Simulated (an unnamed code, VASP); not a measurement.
# Two plane-wave programs on Au

```
Au
1.0
     2.87909    0.00000    0.00000
    -1.43955    2.49337    0.00000
     0.00000    0.00000    4.63849
Au
2
Direct
  0.33333 0.66667 0.75000
  0.66667 0.33333 0.25000
```

Alike in both runs: task relaxation of cell and atoms; functional LDA; k mesh 18 × 18 × 10; occupations gaussian, width 0.1 eV; no spin polarisation.

|  | VASP | unnamed code |
| --- | --- | --- |
| version | VASP 6.6.1 | unnamed code |
| potentials or method | VASP PAW LDA potentials, release 64 (Au) | scalar-relativistic, plane waves, PAW |
| plane-wave cutoff (eV) | 600 | 420 |
| valence electrons in the cell | 22 | 38 |

```csv
,VASP,unnamed code,unnamed code less VASP
"gap on the k mesh at the Fermi level, each at its own relaxed structure (eV)",none,none,-
relaxed volume (Å³/atom),16.64,16.59,-0.050
relaxed length of the cell vector where the two differ most in proportion (Å),2.844,2.838,-0.0056
```

LDA's correlation is that of Perdew and Zunger in VASP and of Perdew and Wang (1992) in the unnamed code. A gap of «none» marks a metal or a gap that the smearing closes. VASP's potentials hold 22 valence electrons a cell and the unnamed code's 38, so a difference there can come from the potentials and not from the codes.

Spin-orbit coupling is off throughout.

Run times:

- unnamed code: 48 s of wall time on 1 thread of an Arm Neoverse V1, started by `dft run input.yaml --threads 1 --pin off --max-ram 3072MiB --backend cpu --events-out ev --progress --plain --runs-dir out`.

Each run was timed once on a shared host, so it is rough. The unnamed code's time covers its whole relaxation, of 6 steps. The unnamed code was a development build. These times show the scale of the cost.
